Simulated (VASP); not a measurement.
Os: single point with PBE

Os:

```xyz
4
Lattice="2.6675 0.0000 0.0000 -1.3338 2.3101 0.0000 0.0000 0.0000 8.5628" Properties=species:S:1:pos:R:3 pbc="T T T"
Os    1.3338    2.3101    0.0000
Os    2.6675    0.0000    4.2814
Os    0.0000    1.5401    2.1407
Os    1.3338    0.7700    6.4221
```

```yaml
Program: VASP 6.6.1
Task: single point
Functional: PBE
Potentials_or_basis: VASP PAW PBE potentials, release 64 (Os)
Cutoff: 520 eV
k_mesh: 15 × 15 × 4
Occupations: fermi-dirac, width 0.1 eV
Spin: no spin polarisation
Dipole_correction: no
Further_INCAR_settings: ALGO = Normal; EDIFF = 1e-06; NBANDS = 24
```

```json
{
  "Pressure": "40.4 GPa",
  "Band gap on the k mesh": "zero (bands 16 and 17 overlap by 3.95 eV)"
}
```

Stress tensor (GPa, compression positive):
```
39.23  0.00  0.00
 0.00 39.23  0.00
 0.00  0.00 42.80
```

Levels at points of the mesh, in eV from the Fermi level:
```tsv
k point	band 12	band 13	band 14	band 15	band 16	band 17	band 18	band 19	band 20	band 21
(0.00, 0.00, 0.00)	-2.88	-2.88	-2.72	-2.72	-0.93	-0.93	-0.14	0.02	0.02	1.04
(0.00, 0.00, 0.50)	-3.11	-3.11	-3.11	-2.09	-2.09	-0.35	-0.35	-0.35	-0.35	1.71
```

It took 83 s on 1 thread of AMD EPYC 7R43 64-Core Processor (Zen 3), on a shared host, peak memory 0.19 GiB.

Caveat: the cell stands under pressure; spin-orbit coupling is left out, which moves the levels of the heavy elements.
